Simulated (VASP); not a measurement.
# Si15HC16 (a cell with a defect) in VASP: further runs

Runs on Si15HC16 (a cell with a defect). Level: PBE. Tasks: single point.

Everything below comes from runs of VASP 6.6.1. Logs are shortened: lines on timing, memory, paths and dates and some standing lists are left out, and cuts for length are marked.

### 1 The cell of the first run

The cell holds a defect, 32 atoms: a = 7.586 Å, b = 7.586 Å, c = 7.586 Å, α = 109.47°, β = 109.47°, γ = 109.47°.

### 2 Single point, PBE

Input file INCAR:

```
SYSTEM = Si15HC16
  PREC = Accurate
  ENCUT = 520
  EDIFF = 1E-6
  ISMEAR = 0
  SIGMA = 0.01
  LREAL = Auto
  LASPH = .True.
  NELM = 120
  ALGO = Normal
  ISIF = 2
  LWAVE = .False.
  LCHARG = .False.
  GGA = PE
  NBANDS = 84
  NELECT = 124.0
  GGA_COMPAT = .False.
```

Input file KPOINTS:

```
Automatic mesh
0
Gamma
  1 1 1
  0.25 0.25 0.25
```

Input file POSCAR:

```
Si15HC16
1.0
   -4.3797050000      4.3797050000     -4.3797050000
    4.3797050000      4.3797050000      4.3797050000
    4.3797050000     -4.3797050000     -4.3797050000
Si C H
15 16 1
Direct
   -0.0019323145     -0.0018526496      0.7475222678
   -0.0042582034      0.2498241953      0.4971000621
   -0.0042261921      0.4969698478      0.2499125735
   -0.0019434729      0.7474204824     -0.0017415154
    0.2497446988     -0.0041626516      0.4971021891
    0.2497117974      0.4969339872     -0.0040299928
    0.2508827387      0.7491855141      0.7493323344
    0.4968870657     -0.0041513614      0.2499317614
    0.4968872966      0.2498256034     -0.0040357924
    0.5042609252      0.5043351755      0.7521311502
    0.5042551750      0.7520087852      0.5044316251
    0.7473268070     -0.0018492924     -0.0017225206
    0.7491146516      0.2509821959      0.7493373989
    0.7519199574      0.5043313180      0.5044365861
    0.7491137636      0.7492038076      0.2510999502
   -0.0123606723     -0.0122628807     -0.0121551775
   -0.0008725565      0.2488750955      0.7509633150
    0.0020899071      0.5009115307      0.5010166335
   -0.0008844577      0.7508370116      0.2489830814
    0.2487964011     -0.0008034847      0.7509555257
    0.2512591337      0.2513495029      0.5342224828
    0.2512952294      0.5340596936      0.2514769138
    0.2487809803      0.7508230539     -0.0006715836
    0.5008178072      0.0021573213      0.5010253119
    0.5339978326      0.2513600640      0.2514552707
    0.5008044747      0.5009002386      0.0022775973
    0.4996279993      0.7498406432      0.7499634336
    0.7507396536     -0.0008008687      0.2489908353
    0.7507565727      0.2488845658     -0.0006598462
    0.7497483333      0.4997068853      0.7499460467
    0.7497862376      0.7498592303      0.4998630665
    0.1316693868      0.1318135725      0.1318948715
```

Potentials or basis: VASP PAW PBE potentials, release 64 (Si, C, H).

Run with:

```console
$ cat potpaw_PBE.64/Si/POTCAR potpaw_PBE.64/C/POTCAR potpaw_PBE.64/H/POTCAR > POTCAR
$ mpirun -np 1 vasp_std > vasp.out
```

OUTCAR:

```text
SYSTEM = Si15HC16
   PREC = Accurate
   ENCUT = 520
   EDIFF = 1E-6
   ISMEAR = 0
   LREAL = Auto
   LASPH = .True.
   NELM = 120
   ISIF = 2
   GGA = PE
   NELECT = 124.0

 ion  position               nearest neighbor table
   1  0.998  0.998  0.748-  16 1.88  31 1.88  17 1.89  20 1.89  11 3.06  14 3.06  15 3.07   6 3.09
                             9 3.09   4 3.11  12 3.11   7 3.11  13 3.11   5 3.11   2 3.11
   2  0.996  0.250  0.497-  21 1.86  18 1.88  28 1.88  17 1.92   3 3.06  14 3.09  12 3.09  13 3.09
                             8 3.09   6 3.09   7 3.09  15 3.10   1 3.11   5 3.15
   3  0.996  0.497  0.250-  22 1.86  18 1.88  29 1.88  19 1.92   2 3.06  14 3.09  12 3.09  15 3.09
                             5 3.09   9 3.09   7 3.09  13 3.10   4 3.11   6 3.15
   4  0.998  0.747  0.998-  16 1.88  30 1.88  19 1.89  23 1.89  10 3.06  14 3.06  13 3.07   8 3.09
                             5 3.09  12 3.11   1 3.11   7 3.11  15 3.11   3 3.11   6 3.11
   5  0.250  0.996  0.497-  21 1.86  24 1.88  19 1.88  20 1.92   8 3.06  11 3.09   4 3.09   7 3.09
                             9 3.09   3 3.09  13 3.09  15 3.10   1 3.11   2 3.15
   6  0.250  0.497  0.996-  22 1.86  26 1.88  17 1.88  23 1.92   9 3.06  10 3.09   1 3.09   7 3.09
                             2 3.09   8 3.09  15 3.09  13 3.10   4 3.11   3 3.15
   7  0.251  0.749  0.749-  27 1.88  18 1.88  23 1.90  20 1.90  12 3.07  10 3.09  11 3.09   5 3.09
                             6 3.09  14 3.09   2 3.09   3 3.09   8 3.10   9 3.10   4 3.11   1 3.11
   8  0.497  0.996  0.250-  25 1.86  24 1.88  23 1.88  28 1.92   5 3.06  11 3.09   4 3.09  15 3.09
                             2 3.09   6 3.09  13 3.09   7 3.10  12 3.11   9 3.15
   9  0.497  0.250  0.996-  25 1.86  26 1.88  20 1.88  29 1.92   6 3.06  10 3.09   1 3.09  13 3.09
                             5 3.09   3 3.09  15 3.09   7 3.10  12 3.11   8 3.15
  10  0.504  0.504  0.752-  21 1.85  30 1.88  27 1.88  26 1.92   4 3.06  12 3.06  14 3.07  11 3.07
                            13 3.09   7 3.09   9 3.09   6 3.09  15 3.09
  11  0.504  0.752  0.504-  22 1.85  31 1.88  27 1.88  24 1.92   1 3.06  12 3.06  14 3.07  10 3.07
                            15 3.09   7 3.09   5 3.09   8 3.09  13 3.09
  12  0.747  0.998  0.998-  16 1.88  27 1.88  28 1.89  29 1.89  10 3.06  11 3.06   7 3.07   3 3.09
                             2 3.09   4 3.11   1 3.11  15 3.11  13 3.11   8 3.11   9 3.11
  13  0.749  0.251  0.749-  30 1.88  24 1.88  29 1.90  17 1.90   4 3.07  10 3.09  14 3.09   9 3.09
                             2 3.09  11 3.09   5 3.09   8 3.09   3 3.10   6 3.10  12 3.11   1 3.11
  14  0.752  0.504  0.504-  25 1.85  31 1.88  30 1.88  18 1.92   1 3.06   4 3.06  11 3.07  10 3.07
                            15 3.09  13 3.09   2 3.09   3 3.09   7 3.09
  15  0.749  0.749  0.251-  31 1.88  26 1.88  28 1.90  19 1.90   1 3.07  11 3.09  14 3.09   8 3.09
                             3 3.09  10 3.09   9 3.09   6 3.09   2 3.10   5 3.10  12 3.11   4 3.11
  16  0.988  0.988  0.988-  32 1.09   4 1.88  12 1.88   1 1.88
  17  0.999  0.249  0.751-   6 1.88   1 1.89  13 1.90   2 1.92
  18  0.002  0.501  0.501-   2 1.88   3 1.88   7 1.88  14 1.92
  19  0.999  0.751  0.249-   5 1.88   4 1.89  15 1.90   3 1.92
  20  0.249  0.999  0.751-   9 1.88   1 1.89   7 1.90   5 1.92
  21  0.251  0.251  0.534-  10 1.85   5 1.86   2 1.86
  22  0.251  0.534  0.251-  11 1.85   6 1.86   3 1.86
  23  0.249  0.751  0.999-   8 1.88   4 1.89   7 1.90   6 1.92
  24  0.501  0.002  0.501-   5 1.88   8 1.88  13 1.88  11 1.92
  25  0.534  0.251  0.251-  14 1.85   9 1.86   8 1.86
  26  0.501  0.501  0.002-   9 1.88   6 1.88  15 1.88  10 1.92
  27  0.500  0.750  0.750-  10 1.88  11 1.88  12 1.88   7 1.88
  28  0.751  0.999  0.249-   2 1.88  12 1.89  15 1.90   8 1.92
  29  0.751  0.249  0.999-   3 1.88  12 1.89  13 1.90   9 1.92
  30  0.750  0.500  0.750-  10 1.88  14 1.88   4 1.88  13 1.88
  31  0.750  0.750  0.500-  14 1.88  11 1.88   1 1.88  15 1.88
  32  0.132  0.132  0.132-  16 1.09

  LATTYP: Found a body centered cubic cell.
 ALAT       =     8.7594100000

  Lattice vectors:

 A1 = (  -4.3797050000,   4.3797050000,  -4.3797050000)
 A2 = (   4.3797050000,   4.3797050000,   4.3797050000)
 A3 = (   4.3797050000,  -4.3797050000,  -4.3797050000)

Analysis of symmetry for initial positions (statically):
=====================================================================
 Subroutine PRICEL returns:
 Original cell was already a primitive cell.

 Routine SETGRP: Setting up the symmetry group for a
 body centered cubic supercell.

 Subroutine GETGRP returns: Found  1 space group operations
 (whereof  1 operations were pure point group operations)
 out of a pool of 48 trial point group operations.

The static configuration has the point symmetry C_1 .

Analysis of symmetry for dynamics (positions and initial velocities):
=====================================================================
 Subroutine PRICEL returns:
 Original cell was already a primitive cell.

 Routine SETGRP: Setting up the symmetry group for a
 body centered cubic supercell.

 Subroutine GETGRP returns: Found  1 space group operations
 (whereof  1 operations were pure point group operations)
 out of a pool of 48 trial point group operations.

The dynamic configuration has the point symmetry C_1 .

 Subroutine INISYM returns: Found  1 space group operations
 (whereof  1 operations are pure point group operations),
 and found     1 'primitive' translations

----------------------------------------------------------------------------------------

                                     Primitive cell

  volume of cell :     336.0428

  direct lattice vectors                    reciprocal lattice vectors
    -4.379705000  4.379705000 -4.379705000     0.000000000  0.114162940 -0.114162940
     4.379705000  4.379705000  4.379705000     0.114162940  0.114162940  0.000000000
     4.379705000 -4.379705000 -4.379705000     0.114162940  0.000000000 -0.114162940

  length of vectors
     7.585871582  7.585871582  7.585871582     0.161450778  0.161450778  0.161450778

  position of ions in fractional coordinates (direct lattice)
     0.998067685  0.998147350  0.747522268
     0.995741797  0.249824195  0.497100062
     0.995773808  0.496969848  0.249912573
     0.998056527  0.747420482  0.998258485
     0.249744699  0.995837348  0.497102189
     0.249711797  0.496933987  0.995970007
[... 24 lines left out ...]
     0.749786238  0.749859230  0.499863066
     0.131669387  0.131813573  0.131894872

  ion indices of the primitive-cell ions
   primitive index   ion index
                 1           1
                 2           2
                 3           3
                 4           4
                 5           5
                 6           6
[... 24 lines left out ...]
                31          31
                32          32

----------------------------------------------------------------------------------------

 KPOINTS: Automatic mesh

Automatic generation of k-mesh.
 Grid dimensions read from file:
 generate k-points for:    1    1    1

 Generating k-lattice:

  Cartesian coordinates                     Fractional coordinates (reciprocal lattice)
     0.000000000  0.114162940 -0.114162940     1.000000000  0.000000000  0.000000000
     0.114162940  0.114162940  0.000000000     0.000000000  1.000000000  0.000000000
     0.114162940  0.000000000 -0.114162940     0.000000000  0.000000000  1.000000000

  Length of vectors
     0.161450778  0.161450778  0.161450778

  Shift w.r.t. Gamma in fractional coordinates (k-lattice)
     0.250000000  0.250000000  0.250000000

 Subroutine IBZKPT returns following result:
 ===========================================

 Found      1 irreducible k-points:

 Following reciprocal coordinates:
            Coordinates               Weight
  0.250000  0.250000  0.250000      2.000000
   k-points           NKPTS =      1   k-points in BZ     NKDIM =      1   number of bands    NBANDS=     84
   number of dos      NEDOS =    301   number of ions     NIONS =     32
   total plane-waves  NPLWV = 175616
   dimension x,y,z NGX =    56 NGY =   56 NGZ =   56
   dimension x,y,z NGXF=   112 NGYF=  112 NGZF=  112
   ions per type =              15  16   1
   NGX,Y,Z   is equivalent  to a cutoff of  12.27, 12.27, 12.27 a.u.
   NGXF,Y,Z  is equivalent  to a cutoff of  24.55, 24.55, 24.55 a.u.
 SYSTEM =  Si15HC16
   PREC   = accura    normal or accurate (medium, high low for compatibility)
   ISTART =      0    job   : 0-new  1-cont  2-samecut
   ICHARG =      2    charge: 1-file 2-atom 10-const
   ISPIN  =      1    spin polarized calculation?
   LNONCOLLINEAR =      F non collinear calculations
   LSORBIT =      F    spin-orbit coupling
   LASPH  =      T    aspherical Exc in radial PAW
   ENCUT  =  520.0 eV  38.22 Ry    6.18 a.u.  14.10 14.10 14.10*2*pi/ulx,y,z
   NELM   =    120;   NELMIN=  2; NELMDL= -5     # of ELM steps
   EDIFF  = 0.1E-05   stopping-criterion for ELM
   LREAL  =      T    real-space projection
   EDIFFG = 0.1E-04   stopping-criterion for IOM
   NSW    =      0    number of steps for IOM
   IBRION =     -1    ionic relax: 0-MD 1-quasi-New 2-CG
   NFREE  =      0    steps in history (QN), initial steepest desc. (CG)
   ISIF   =      2    stress and relaxation
   ISYM   =      2    0-nonsym 1-usesym 2-fastsym
   POTIM  = 0.5000    time-step for ionic-motion
   TEBEG  =    0.0;   TEEND  =   0.0 temperature during run
   PSTRESS=    0.0 pullay stress
   NELECT =     124.0000    total number of electrons
   NUPDOWN=      -1.0000    fix difference up-down
   EMIN   =  10.00;   EMAX   =-10.00  energy-range for DOS
   EFERMI =   0.00;   METHOD = LEGACY
   ISMEAR =     0;   SIGMA  =   0.01  broadening in eV -4-tet -1-fermi 0-gaus
   EFERMI_NEDOS =   21; number of points for ismear=-14 and -15
   IALGO  =     38    algorithm
   IMIX   =      4    mixing-type and parameters
     AMIX     =   0.40;   BMIX     =  1.00
     AMIX_MAG =   1.60;   BMIX_MAG =  1.00
  volume/ion in A,a.u.               =      10.50        70.87
  Fermi-wavevector in a.u.,A,eV,Ry     =   1.174223  2.218959 18.759704  1.378799
  Thomas-Fermi vector in A             =   2.310623
   LORBIT       =      0    0 simple, 1 ext, 2 COOP (PROOUT), +10 PAW based schemes
   GGA     = PE    functional components
   LHFCALC =     F    Hartree Fock is set to
   AEXX    =    0.0000 exact exchange contribution
   IVDW    =     0    specifies the selected vdW correction
   LEPSILON=     F    determine dielectric tensor
   LRPA    =     F    only Hartree local field effects (RPA)
 non-spin polarized calculation
 Gauss-broadening in eV      SIGMA  =   0.01
  energy-cutoff  :      520.00
  volume of cell :      336.04
 maximum number of plane-waves:      9024
 NGX is ok and might be reduce to    56

 number of electron     123.9999989 magnetization

 Free energy of the ion-electron system (eV)
  ---------------------------------------------------
  ext. energy  EPLUGINS =         0.00000000
  ---------------------------------------------------
  free energy    TOTEN  =      -239.72126339 eV

  energy without entropy =     -239.72126339  energy(sigma->0) =     -239.72126339

 E-fermi :   7.2571     XC(G=0): -11.0529

 val. band max:        7.1435939036   @ k =   0.2500   0.2500   0.2500
 cond. band min:       7.9988970663   @ k =   0.2500   0.2500   0.2500
 fundamental gap:      0.8553031628
 Fermi energy:         7.2571085987

 k-point     1 :       0.2500    0.2500    0.2500
  band No.  band energies     occupation
      1      -6.7720      2.00000
      2      -6.7719      2.00000
      3      -6.7668      2.00000
      4      -6.3215      2.00000
      5      -4.1854      2.00000
      6      -4.1105      2.00000
[... 66 lines left out ...]
     73      11.7138      0.00000
     74      11.9581      0.00000
 [bands above 74 left out]

------------------------ aborting loop because EDIFF is reached ----------------------------------------

  FORCE on cell =-STRESS in cart. coord.  units (eV):
  Direction    XX          YY          ZZ          XY          YZ          ZX
  --------------------------------------------------------------------------------------
  -------------------------------------------------------------------------------------
  Total       -5.5488586     -5.5409868     -5.5475476      2.6643905     -2.6675642     -2.6741734
  in kB      -26.4557252    -26.4181941    -26.4494748     12.7032222    -12.7183536    -12.7498646
  external PRESSURE =     -26.4411314 kB  Pullay stress =       0.0000000 kB

 VOLUME and BASIS-vectors are now :
 -----------------------------------------------------------------------------
  energy-cutoff  :      520.00
  volume of cell :      336.04
      direct lattice vectors                 reciprocal lattice vectors
    -4.379705000  4.379705000 -4.379705000     0.000000000  0.114162940 -0.114162940
     4.379705000  4.379705000  4.379705000     0.114162940  0.114162940  0.000000000
     4.379705000 -4.379705000 -4.379705000     0.114162940  0.000000000 -0.114162940

 POSITION                                       TOTAL-FORCE (eV/Angst)
 -----------------------------------------------------------------------------------
      3.27428      5.46891     -3.27358        -0.002853      0.000928      0.002061
     -1.08975      3.27806     -5.44405         0.001400     -0.003498     -0.008050
     -1.09007      5.44323     -3.27916         0.006352      0.006841      0.001445
      3.27437      3.27260     -5.46979        -0.004500     -0.004215     -0.001720
      5.44483      3.27812      1.09050         0.007994     -0.005462      0.000352
      5.44482     -1.09197     -3.27929         0.008762      0.007681      0.004707
[... 24 lines left out ...]
      2.18957      4.37875     -2.18893        -0.002102     -0.003425      0.005338
      0.57829      0.57632     -0.57703         0.020732      0.020816     -0.022050
 -----------------------------------------------------------------------------------
    total drift:                               -0.006213      0.012847     -0.005017

  FREE ENERGIE OF THE ION-ELECTRON SYSTEM (eV)
  ---------------------------------------------------
  free  energy   TOTEN  =      -239.7212633857 eV

  energy  without entropy=     -239.7212633857  energy(sigma->0) =     -239.72126339
```

It took 76 s on 1 thread of Intel Xeon 8481C, shared host; peak memory 0.4 GiB.

Results:

| Property | Result |
| --- | --- |
| Free energy | -239.7213 eV |
| Largest force | 0.045 eV/Å |

Forces on the atoms (eV/Å):
```
Si  -0.003  0.001  0.002
Si   0.001 -0.003 -0.008
Si   0.006  0.007  0.001
Si  -0.004 -0.004 -0.002
Si   0.008 -0.005  0.000
Si   0.009  0.008  0.005
Si   0.001  0.004 -0.001
Si  -0.002  0.006 -0.002
Si  -0.004  0.002 -0.008
Si   0.006 -0.007 -0.002
Si   0.008  0.002  0.003
Si  -0.001 -0.004  0.006
Si  -0.001  0.002 -0.003
Si  -0.007  0.004 -0.005
Si   0.000  0.004 -0.001
C   -0.025 -0.026  0.026
C    0.002 -0.012 -0.002
C   -0.001  0.006 -0.008
C    0.002  0.005  0.011
C    0.007 -0.009 -0.001
C   -0.002 -0.001  0.001
C    0.000 -0.003  0.003
C    0.006  0.002  0.013
C    0.009  0.008  0.002
C   -0.001 -0.002  0.000
C    0.006 -0.003 -0.007
C    0.000 -0.003  0.002
C   -0.018  0.007 -0.004
C   -0.018  0.002 -0.006
C    0.000 -0.003  0.000
C   -0.002 -0.003  0.005
H    0.021  0.021 -0.022
```

Levels at points of the mesh, in eV from the Fermi level:
```tsv
k point	band 58	band 59	band 60	band 61	band 62	band 63	band 64	band 65	band 66	band 67
(0.25, 0.25, 0.25)	-0.62	-0.53	-0.53	-0.53	-0.11	0.74	0.74	3.83	3.83	3.85
```

Caveat: the k points lie up to 1.01 Å⁻¹ apart, too coarse for converged energies, forces and pressures; the cell carries a net charge on a neutralising background, which shifts energy and pressure; the cell is charged against a uniform background, so pressure and absolute levels hang on convention.

[end of part 1 of 2]
